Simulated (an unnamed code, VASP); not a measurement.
**One calculation of N, two programs**

The input INCAR:

```
SYSTEM = N
ALGO = Normal
EDIFF = 1E-6
ENCUT = 520
ISIF = 2
ISMEAR = 0
LASPH = .TRUE.
LCHARG = .FALSE.
LREAL = .FALSE.
LWAVE = .FALSE.
NBANDS = 12
NELM = 60
PREC = Accurate
SIGMA = 0.15
```

KPOINTS

```
k-points
0
G
  15 15 8
  0 0 0
```

File POSCAR:

```
N
1.0
    3.4838415837      0.0000000000      0.0000000000
   -1.7419207918      3.0170953142      0.0000000000
    0.0000000000      0.0000000000      6.1256000000
N
2
Direct
    0.3333333333      0.6666666667      0.2500000000
    0.6666666667      0.3333333333      0.7500000000
```

Input for the unnamed code:

```yaml
crystal:
  lattice:
    - [3.4838415837, 0.0, 0.0]
    - [-1.7419207918, 3.0170953142, 0.0]
    - [0.0, 0.0, 6.1256]
  atoms:
    - { symbol: "N", position: [0.3333333333, 0.6666666667, 0.25] }
    - { symbol: "N", position: [0.6666666667, 0.3333333333, 0.75] }
basis:
  ecutwfc: 420
kpoints:
  mp_grid: { grid: [15, 15, 8] }
hamiltonian:
  xc: lda
scf:
  occupations: { method: gaussian, width: 0.15 }
output:
  forces: true
  stress: true
  eigenvalues: true
```

Change from the starting cell: strain -0.040 along x and y, +0.040 along z, atoms carried along.

Alike in both runs: task single point; functional LDA; k mesh 15 × 15 × 8; occupations gaussian, width 0.15 eV; no spin polarisation.

|  | VASP | unnamed code |
| --- | --- | --- |
| version | VASP 6.6.1 | unnamed code |
| potentials or method | VASP PAW LDA potentials, release 64 (N) | scalar-relativistic, plane waves, PAW |
| plane-wave cutoff (eV) | 520 | 420 |
| valence electrons in the cell | 10 | 10 |

The unnamed code gave:

| Quantity | Value |
| --- | --- |
| gap on the k mesh at the Fermi level (eV) | none |
| pressure (GPa) | -9.2 |
| traceless stress, the component that is largest in VASP (GPa) | 1.59 |

**Question.** What did VASP give for the same quantities?

**Answer.** gap on the k mesh at the Fermi level (eV): none; pressure (GPa): -9.3; traceless stress, the component that is largest in VASP (GPa): 1.61.

LDA's correlation is that of Perdew and Zunger in VASP and of Perdew and Wang (1992) in the unnamed code. A gap of «none» marks a metal or a gap that the smearing closes.
